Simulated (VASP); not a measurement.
# SbPb (Cmmm) in VASP: notebook

The runs below take SbPb through single point, with LDA.

Program: VASP 6.6.1. These are calculated values, not measurements. Logs are shortened: lines on timing, memory, paths and dates and some standing lists are left out, and cuts for length are marked.

### 1 The cell of the first run

It takes space group Cmmm (No. 65, orthorhombic). The conventional cell has a = 3.514 Å, b = 4.700 Å, c = 4.824 Å, α = 90.00°, β = 90.00°, γ = 90.00°. Within 3.9 Å of Sb (site symmetry mmm) lie 6 Sb at 2.93 to 3.51 Å and 8 Pb at 2.98 to 3.37 Å. Pb (site symmetry mmm) has 6 Pb at 2.93 to 3.51 Å and 8 Sb at 2.98 to 3.37 Å within 3.9 Å.

### 2 Single point, LDA

INCAR

```
PREC = Accurate
ENCUT = 500
EDIFF = 1E-6
ISMEAR = 0
SIGMA = 0.15
LREAL = False
LASPH = True
NELM = 120
ALGO = Normal
ISIF = 2
LWAVE = False
LCHARG = False
NBANDS = 16
GGA_COMPAT = False
```

KPOINTS

```
regular mesh
0
Gamma
  9 9 6
```

POSCAR

```
SbPb
1.0
    1.7571624625     -2.3498566096      0.0000000000
    1.7571624625      2.3498566096      0.0000000000
    0.0000000000      0.0000000000      4.8237967395
Sb Pb
1 1
Direct
    0.5000000000      0.5000000000      0.5000000000
    0.0000000000      0.0000000000      0.0000000000
```

Potentials or basis: VASP PAW LDA potentials, release 64 (Sb, Pb_d).

Started as:

```console
$ cat potpaw_LDA.64/Sb/POTCAR potpaw_LDA.64/Pb_d/POTCAR > POTCAR
$ mpirun -np 1 vasp_std > vasp.out
```

OUTCAR:

```text
PREC = Accurate
   ENCUT = 500
   EDIFF = 1E-6
   ISMEAR = 0
   LREAL = False
   LASPH = True
   NELM = 120
   ISIF = 2

 ion  position               nearest neighbor table
   1  0.500  0.500  0.500-   2 2.98   2 2.98   2 2.98   2 2.98   2 3.37   2 3.37   2 3.37   2 3.37

   2  0.000  0.000  0.000-   1 2.98   1 2.98   1 2.98   1 2.98   1 3.37   1 3.37   1 3.37   1 3.37

  LATTYP: Found a base centered orthorhombic cell.
 ALAT       =     3.5143249250
 B/A-ratio  =     1.3373018487
 C/A-ratio  =     1.3726097736

  Lattice vectors:

 A1 = (   1.7571624625,  -2.3498566096,   0.0000000000)
 A2 = (   1.7571624625,   2.3498566096,   0.0000000000)
 A3 = (   0.0000000000,   0.0000000000,   4.8237967395)

Analysis of symmetry for initial positions (statically):
=====================================================================
 Subroutine PRICEL returns:
 Original cell was already a primitive cell.

 Routine SETGRP: Setting up the symmetry group for a
 base centered orthorhombic supercell.

 Subroutine GETGRP returns: Found  8 space group operations
 (whereof  8 operations were pure point group operations)
 out of a pool of  8 trial point group operations.

The static configuration has the point symmetry D_2h.

Analysis of symmetry for dynamics (positions and initial velocities):
=====================================================================
 Subroutine PRICEL returns:
 Original cell was already a primitive cell.

 Routine SETGRP: Setting up the symmetry group for a
 base centered orthorhombic supercell.

 Subroutine GETGRP returns: Found  8 space group operations
 (whereof  8 operations were pure point group operations)
 out of a pool of  8 trial point group operations.

The dynamic configuration has the point symmetry D_2h.

 Subroutine INISYM returns: Found  8 space group operations
 (whereof  8 operations are pure point group operations),
 and found     1 'primitive' translations

----------------------------------------------------------------------------------------

                                     Primitive cell

  volume of cell :      39.8357

  direct lattice vectors                    reciprocal lattice vectors
     1.757162462 -2.349856610  0.000000000     0.284549671 -0.212778941  0.000000000
     1.757162462  2.349856610  0.000000000     0.284549671  0.212778941  0.000000000
     0.000000000  0.000000000  4.823796739     0.000000000  0.000000000  0.207305584

  length of vectors
     2.934185748  2.934185748  4.823796739     0.355307462  0.355307462  0.207305584

  position of ions in fractional coordinates (direct lattice)
     0.500000000  0.500000000  0.500000000
     0.000000000  0.000000000  0.000000000

  ion indices of the primitive-cell ions
   primitive index   ion index
                 1           1
                 2           2

----------------------------------------------------------------------------------------

 KPOINTS: regular mesh

Automatic generation of k-mesh.
 Grid dimensions read from file:
 generate k-points for:    9    9    6

 Generating k-lattice:

  Cartesian coordinates                     Fractional coordinates (reciprocal lattice)
     0.031616630 -0.023642105  0.000000000     0.111111111 -0.000000000  0.000000000
     0.031616630  0.023642105  0.000000000    -0.000000000  0.111111111  0.000000000
     0.000000000  0.000000000  0.034550931     0.000000000  0.000000000  0.166666667

  Length of vectors
     0.039478607  0.039478607  0.034550931

  Shift w.r.t. Gamma in fractional coordinates (k-lattice)
     0.000000000  0.000000000  0.000000000

 Subroutine IBZKPT returns following result:
 ===========================================

 Found    100 irreducible k-points:

 Following reciprocal coordinates:
            Coordinates               Weight
  0.000000  0.000000  0.000000      1.000000
  0.111111  0.000000  0.000000      4.000000
  0.222222  0.000000  0.000000      4.000000
  0.333333  0.000000  0.000000      4.000000
  0.444444  0.000000  0.000000      4.000000
  0.111111  0.111111  0.000000      2.000000
[... 16 lines left out ...]
 -0.333333  0.333333  0.000000      2.000000
  0.444444  0.444444  0.000000      2.000000
 [... further k-points ...]
   k-points           NKPTS =    100   k-points in BZ     NKDIM =    100   number of bands    NBANDS=     16
   number of dos      NEDOS =    301   number of ions     NIONS =      2
   total plane-waves  NPLWV =  20736
   dimension x,y,z NGX =    24 NGY =   24 NGZ =   36
   dimension x,y,z NGXF=    48 NGYF=   48 NGZF=   72
   ions per type =               1   1
   NGX,Y,Z   is equivalent  to a cutoff of  13.60, 13.60, 12.41 a.u.
   NGXF,Y,Z  is equivalent  to a cutoff of  27.20, 27.20, 24.81 a.u.
 SYSTEM =  unknown system
   PREC   = accura    normal or accurate (medium, high low for compatibility)
   ISTART =      0    job   : 0-new  1-cont  2-samecut
   ICHARG =      2    charge: 1-file 2-atom 10-const
   ISPIN  =      1    spin polarized calculation?
   LNONCOLLINEAR =      F non collinear calculations
   LSORBIT =      F    spin-orbit coupling
   LASPH  =      T    aspherical Exc in radial PAW
   ENCUT  =  500.0 eV  36.75 Ry    6.06 a.u.   5.35  5.35  8.79*2*pi/ulx,y,z
   NELM   =    120;   NELMIN=  2; NELMDL= -5     # of ELM steps
   EDIFF  = 0.1E-05   stopping-criterion for ELM
   LREAL  =      F    real-space projection
   EDIFFG = 0.1E-04   stopping-criterion for IOM
   NSW    =      0    number of steps for IOM
   IBRION =     -1    ionic relax: 0-MD 1-quasi-New 2-CG
   NFREE  =      0    steps in history (QN), initial steepest desc. (CG)
   ISIF   =      2    stress and relaxation
   ISYM   =      2    0-nonsym 1-usesym 2-fastsym
   POTIM  = 0.5000    time-step for ionic-motion
   TEBEG  =    0.0;   TEEND  =   0.0 temperature during run
   PSTRESS=    0.0 pullay stress
   NELECT =      19.0000    total number of electrons
   NUPDOWN=      -1.0000    fix difference up-down
   EMIN   =  10.00;   EMAX   =-10.00  energy-range for DOS
   EFERMI =   0.00;   METHOD = LEGACY
   ISMEAR =     0;   SIGMA  =   0.15  broadening in eV -4-tet -1-fermi 0-gaus
   EFERMI_NEDOS =   21; number of points for ismear=-14 and -15
   IALGO  =     38    algorithm
   IMIX   =      4    mixing-type and parameters
     AMIX     =   0.40;   BMIX     =  1.00
     AMIX_MAG =   1.60;   BMIX_MAG =  1.00
  volume/ion in A,a.u.               =      19.92       134.41
  Fermi-wavevector in a.u.,A,eV,Ry     =   1.279092  2.417134 22.260186  1.636078
  Thomas-Fermi vector in A             =   2.411598
   LORBIT       =      0    0 simple, 1 ext, 2 COOP (PROOUT), +10 PAW based schemes
   GGA     = CA    functional components
   LHFCALC =     F    Hartree Fock is set to
   AEXX    =    0.0000 exact exchange contribution
   IVDW    =     0    specifies the selected vdW correction
   LEPSILON=     F    determine dielectric tensor
   LRPA    =     F    only Hartree local field effects (RPA)
 non-spin polarized calculation
 Gauss-broadening in eV      SIGMA  =   0.15
  energy-cutoff  :      500.00
  volume of cell :       39.84
 maximum number of plane-waves:      1042
 NGX is ok and might be reduce to    24

 number of electron      19.0000002 magnetization

 Free energy of the ion-electron system (eV)
  ---------------------------------------------------
  ext. energy  EPLUGINS =         0.00000000
  ---------------------------------------------------
  free energy    TOTEN  =        -7.48168354 eV

  energy without entropy =       -7.47446072  energy(sigma->0) =       -7.47807213

 E-fermi :  13.0883     XC(G=0): -12.1722

 val. band max:       13.0783047726   @ k =  -0.4444   0.2222   0.5000
 cond. band min:      13.0916373396   @ k =   0.4444   0.4444   0.1667
 fundamental gap:      0.0133325670
 Fermi energy:        13.0883000772

 k-point     1 :       0.0000    0.0000    0.0000
  band No.  band energies     occupation
      1      -5.2827      2.00000
      2      -5.0607      2.00000
      3      -4.3883      2.00000
      4      -4.3138      2.00000
      5      -4.2745      2.00000
      6      -2.6511      2.00000
[... 8 lines left out ...]
     15      23.1473      0.00000
     16      24.1388      0.00000

 k-point     2 :       0.1111    0.0000    0.0000
  band No.  band energies     occupation
      1      -5.2367      2.00000
      2      -4.9912      2.00000
      3      -4.4355      2.00000
      4      -4.3281      2.00000
      5      -4.3003      2.00000
      6      -2.3879      2.00000
[... 8 lines left out ...]
     15      23.4967      0.00000
     16      23.7432      0.00000

 k-point     3 :       0.2222    0.0000    0.0000
  band No.  band energies     occupation
      1      -5.2036      2.00000
      2      -4.7561      2.00000
      3      -4.5905      2.00000
      4      -4.3480      2.00000
      5      -4.3220      2.00000
      6      -1.5815      2.00000
[... 8 lines left out ...]
     15      23.8116      0.00000
     16      24.2980      0.00000

 k-point     4 :       0.3333    0.0000    0.0000
  band No.  band energies     occupation
      1      -5.2183      2.00000
      2      -4.7704      2.00000
      3      -4.5146      2.00000
      4      -4.3307      2.00000
      5      -4.3027      2.00000
      6      -0.2207      2.00000
[... 8 lines left out ...]
     15      24.4539      0.00000
     16      24.6983      0.00000
[... 324 lines left out ...]
 k-point    22 :      -0.4444    0.3333    0.0000
  band No.  band energies     occupation
      1      -4.9830      2.00000
      2      -4.7910      2.00000
      3      -4.6094      2.00000
      4      -4.4445      2.00000
      5      -4.0560      2.00000
      6       2.2656      2.00000
[... 8 lines left out ...]
     15      18.7693      0.00000
     16      22.8855      0.00000

 k-point    23 :      -0.3333    0.3333    0.0000
  band No.  band energies     occupation
      1      -4.9177      2.00000
      2      -4.7176      2.00000
      3      -4.5851      2.00000
      4      -4.5004      2.00000
      5      -4.2342      2.00000
      6       0.8443      2.00000
[... 8 lines left out ...]
     15      20.3126      0.00000
     16      21.7344      0.00000

 k-point    24 :       0.4444    0.4444    0.0000
  band No.  band energies     occupation
      1      -5.0691      2.00000
      2      -4.8208      2.00000
      3      -4.6602      2.00000
      4      -4.3495      2.00000
      5      -3.9008      2.00000
      6       4.6927      2.00000
[... 8 lines left out ...]
     15      17.1520      0.00000
     16      22.6718      0.00000

 [... further k-points ...]

------------------------ aborting loop because EDIFF is reached ----------------------------------------

  FORCE on cell =-STRESS in cart. coord.  units (eV):
  Direction    XX          YY          ZZ          XY          YZ          ZX
  --------------------------------------------------------------------------------------
  -------------------------------------------------------------------------------------
  Total       10.0935155     10.1419566     10.0680676     -0.0000000      0.0000000      0.0000000
  in kB      405.9576796    407.9059629    404.9341766     -0.0000000      0.0000000      0.0000000
  external PRESSURE =     406.2659397 kB  Pullay stress =       0.0000000 kB

 VOLUME and BASIS-vectors are now :
 -----------------------------------------------------------------------------
  energy-cutoff  :      500.00
  volume of cell :       39.84
      direct lattice vectors                 reciprocal lattice vectors
     1.757162462 -2.349856610  0.000000000     0.284549671 -0.212778941  0.000000000
     1.757162462  2.349856610  0.000000000     0.284549671  0.212778941  0.000000000
     0.000000000  0.000000000  4.823796739     0.000000000  0.000000000  0.207305584

 POSITION                                       TOTAL-FORCE (eV/Angst)
 -----------------------------------------------------------------------------------
      1.75716      0.00000      2.41190         0.000000      0.000000      0.000000
      0.00000      0.00000      0.00000         0.000000     -0.000000      0.000000
 -----------------------------------------------------------------------------------
    total drift:                                0.000000     -0.000000      0.000000

  FREE ENERGIE OF THE ION-ELECTRON SYSTEM (eV)
  ---------------------------------------------------
  free  energy   TOTEN  =        -7.4816835392 eV

  energy  without entropy=       -7.4744607194  energy(sigma->0) =       -7.47807213
```

It took 14 s on 1 thread of Intel Xeon 6975P-C (Granite Rapids), shared host; peak memory 0.18 GiB.

Results:

```
Free energy            : -7.4817 eV
Pressure               : 40.6 GPa
Band gap on the k mesh : zero (an odd number of electrons rules out a gap without spin polarisation)
```

Caveat: the cell stands under pressure; spin-orbit coupling is left out, which moves the levels of the heavy elements; an odd number of electrons without spin polarisation forces a metal; a magnetic or distorted state may lie lower.

### 3 Single point, LDA

This run uses another cell than the first one, of 20.92 Å³/atom.

INCAR

```
PREC = Accurate
ENCUT = 500
EDIFF = 1E-6
ISMEAR = 0
SIGMA = 0.15
LREAL = F
LASPH = T
NELM = 120
ALGO = Normal
ISIF = 2
LWAVE = F
LCHARG = F
GGA = CA
NBANDS = 16
GGA_COMPAT = F
```

KPOINTS

```
Automatic mesh
0
Gamma
  9 9 6
```

POSCAR

```
SbPb
1.0
    1.7874788611     -2.3855596725      0.0000000000
    1.7874788611      2.3855596725      0.0000000000
    0.0000000000      0.0000000000      4.9068099238
Sb Pb
1 1
Direct
    0.5000000000      0.5000000000      0.5000000000
    0.0000000000      0.0000000000      0.0000000000
```

Potentials or basis: VASP PAW LDA potentials, release 64 (Sb, Pb_d).

Started as:

```console
$ cat potpaw_LDA.64/Sb/POTCAR potpaw_LDA.64/Pb_d/POTCAR > POTCAR
$ mpirun -np 1 vasp_std > vasp.out
```

Run time: 14 s. Hardware: 1 thread of Intel Xeon 6975P-C (Granite Rapids), shared host; peak memory 0.18 GiB.

The run converged. Its results:

| Property | Result |
| --- | --- |
| Free energy | -7.9265 eV |
| Pressure | 30.5 GPa |
| Band gap on the k mesh | zero (an odd number of electrons rules out a gap without spin polarisation) |

Stress tensor (GPa, compression positive):
```
30.50  0.00  0.00
 0.00 30.59  0.00
 0.00  0.00 30.37
```

Levels at points of the mesh, in eV from the Fermi level:
```tsv
k point	band 7	band 8	band 9	band 10	band 11	band 12
(0.00, 0.00, 0.00)	-8.93	-6.92	2.83	4.38	7.80	8.06
(0.00, 0.00, 0.50)	-13.28	0.44	1.13	4.21	5.40	6.35
```

Caveat: the cell stands under pressure; spin-orbit coupling is left out, which moves the levels of the heavy elements; an odd number of electrons without spin polarisation forces a metal; a magnetic or distorted state may lie lower.

### 4 Single point, LDA

This run uses another cell than the first one, of 22.25 Å³/atom.

INCAR

```
SYSTEM = SbPb
PREC     = Accurate       ! precision mode
ENCUT    = 500            ! plane-wave cutoff, eV
EDIFF    = 1E-6           ! SCF threshold, eV
ISMEAR   = 0              ! smearing method
SIGMA    = 0.15           ! smearing width, eV
LREAL    = .FALSE.        ! projectors in reciprocal space
LASPH    = .TRUE.         ! aspherical terms in the spheres
NELM     = 120            ! most SCF steps
ALGO     = Normal         ! electronic algorithm
ISIF     = 2              ! what is computed and relaxed
LWAVE    = .FALSE.        ! write WAVECAR
LCHARG   = .FALSE.        ! write CHGCAR
GGA      = CA             ! functional
NBANDS   = 16             ! bands
GGA_COMPAT= .FALSE.
```

KPOINTS

```
regular mesh
0
G
  9 9 6
  0 0 0
```

POSCAR

```
SbPb
1.0
    1.8233800863     -2.4331313981      0.0000000000
    1.8233800863      2.4331313981      0.0000000000
    0.0000000000      0.0000000000      5.0152481189
Sb Pb
1 1
Direct
    0.5000000000      0.5000000000      0.5000000000
    0.0000000000      0.0000000000      0.0000000000
```

Started as:

```console
$ cat potpaw_LDA.64/Sb/POTCAR potpaw_LDA.64/Pb_d/POTCAR > POTCAR
$ mpirun -np 1 vasp_std > vasp.out
```

Run time: 15 s. Hardware: 1 thread of Intel Xeon 6975P-C (Granite Rapids), shared host; peak memory 0.19 GiB.

The run converged. Its results:

```yaml
Free_energy: -8.3439 eV
Pressure: 20.3 GPa
Band_gap_on_the_k_mesh: zero (an odd number of electrons rules out a gap without spin polarisation)
```

Stress tensor (GPa, compression positive):
```
20.33  0.00  0.00
 0.00 20.37  0.00
 0.00  0.00 20.24
```

Levels at points of the mesh, in eV from the Fermi level:
```
           k point  band 7  band 8  band 9  band 10  band 11  band 12
(0.00, 0.00, 0.00)   -8.85   -6.47    2.70     4.28     7.69     7.78
(0.00, 0.00, 0.50)  -12.75    0.26    1.03     3.92     5.15     6.07
```

Caveat: the cell stands under pressure; spin-orbit coupling is left out, which moves the levels of the heavy elements; an odd number of electrons without spin polarisation forces a metal; a magnetic or distorted state may lie lower.

### 5 The runs side by side

| cell | gap on the mesh (eV) | pressure (GPa) |
| --- | --- | --- |
| a = 2.934, b = 2.934, c = 4.824 Å, angles 90.0, 90.0, 106.4°, 2 atoms | none | 40.6 |
| a = 2.981, b = 2.981, c = 4.907 Å, angles 90.0, 90.0, 106.3°, 2 atoms | none | 30.5 |
| a = 3.041, b = 3.041, c = 5.015 Å, angles 90.0, 90.0, 106.3°, 2 atoms | none | 20.3 |

Alike in all rows: task single point; level LDA; potentials or basis VASP PAW LDA potentials, release 64 (Sb, Pb_d); no spin polarisation; k mesh 9 × 9 × 6; cutoff (eV) 500; smearing gaussian 0.15 eV.

Caveats: the cell stands under pressure; spin-orbit coupling is left out, which moves the levels of the heavy elements; an odd number of electrons without spin polarisation forces a metal; a magnetic or distorted state may lie lower.

Absolute energies hang on the potentials; compare differences alone.

The gap in the log of VASP goes by the Fermi energy; the results here count the filled bands.